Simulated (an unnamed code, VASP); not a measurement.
# In3BiSb2: VASP beside the unnamed code

Contents of POSCAR:

```
In3BiSb2
1.0
    4.6850197756      0.0000000000      0.0000000000
   -2.3425098878      4.0573461429      0.0000000000
    0.0000000000      0.0000000000     11.4740804193
Sb Bi In
2 1 3
Direct
    0.0000000000      0.0000000000      0.0027971533
    0.3333333333      0.6666666667      0.3312559223
    0.6666666667      0.3333333333      0.6656864263
    0.3333333333      0.6666666667      0.0833243461
    0.6666666667      0.3333333333      0.4115834924
    0.0000000000      0.0000000000      0.7553526596
```

File INCAR.step1:

```
SYSTEM = In3BiSb2
PREC = Accurate
ENCUT = 520
ISMEAR = -1
SIGMA = 0.02
LREAL = .FALSE.
LASPH = .TRUE.
NELM = 60
NBANDS = 41
GGA = PE
ALGO = Normal
EDIFF = 1E-4
LWAVE = .TRUE.
LCHARG = .FALSE.
```

INCAR.step2

```
SYSTEM = In3BiSb2
PREC = Accurate
ENCUT = 520
EDIFF = 1E-6
ISMEAR = -1
SIGMA = 0.02
LREAL = .FALSE.
LASPH = .TRUE.
NELM = 60
ALGO = Normal
ISIF = 2
LWAVE = .FALSE.
LCHARG = .TRUE.
METAGGA = R2SCAN
LMIXTAU = .TRUE.
LELF = .TRUE.
LVHAR = .TRUE.
NBANDS = 41
ISTART = 1
```

Contents of KPOINTS:

```
Automatic mesh
0
G
  6 6 2
  0 0 0
```

Input for the unnamed code:

```yaml
crystal:
  lattice:
    - [4.6850197756, 0.0, 0.0]
    - [-2.3425098878, 4.0573461429, 0.0]
    - [0.0, 0.0, 11.4740804193]
  atoms:
    - { symbol: Sb, position: [0.0, 0.0, 0.0027971533] }
    - { symbol: Sb, position: [0.3333333333, 0.6666666667, 0.3312559223] }
    - { symbol: Bi, position: [0.6666666667, 0.3333333333, 0.6656864263] }
    - { symbol: In, position: [0.3333333333, 0.6666666667, 0.0833243461] }
    - { symbol: In, position: [0.6666666667, 0.3333333333, 0.4115834924] }
    - { symbol: In, position: [0.0, 0.0, 0.7553526596] }
kpoints:
  mp_grid: { grid: [6, 6, 2] }
  band_path:
    path:
      - [0.0, 0.0, 0.0]
      - [0.5, 0.0, 0.0]
      - [0.3333333333, 0.3333333333, 0.0]
      - [0.0, 0.0, 0.5]
      - [0.5, 0.0, 0.5]
      - [0.3333333333, 0.3333333333, 0.5]
      - [0.0, 0.0, 0.05]
    npoints: 1
hamiltonian:
  xc: r2scan
scf:
  occupations: { method: fermi_dirac, width: 0.02 }
  n_extra_bands: 5
output:
  forces: true
  stress: true
  eigenvalues: true
```

Alike in both runs: task single point; functional r2SCAN; k mesh 6 × 6 × 2; occupations fermi-dirac, width 0.02 eV; no spin polarisation.

|  | VASP | unnamed code |
| --- | --- | --- |
| version | VASP 6.6.1 | unnamed code |
| potentials or method | VASP PAW PBE potentials, release 64 (Sb, Bi_d, In_d) | plane waves, PAW |
| plane-wave cutoff (eV) | 520 | 500 |
| valence electrons in the cell | 64 | 84 |

```csv
,VASP,unnamed code,unnamed code less VASP
pressure (GPa),0.0,0.0,+0.01
```

VASP's potentials were made for PBE, not for r2SCAN. The functional is the same, so the differences come from potentials, cutoffs and numerics. VASP's potentials hold 64 valence electrons a cell and the unnamed code's 84, so a difference there can come from the potentials and not from the codes.

Spin-orbit coupling is off throughout.

Run times:

|  | VASP | unnamed code |
| --- | --- | --- |
| wall time | not given | 18 s |
| run on | 1 core | 2 threads |
| processor | Intel Xeon 8259CL | Arm Neoverse V2 |
| launch command | `mpirun -np 1 vasp_std > vasp.out` | `dft run input.yaml --threads 2 --pin off --max-ram 3686MiB --backend cpu --events-out ev --progress --plain --runs-dir out` |

Each time is that of a single run on a host shared with other jobs, which can slow it. A time includes anything else that the run computed. The unnamed code was a development build.
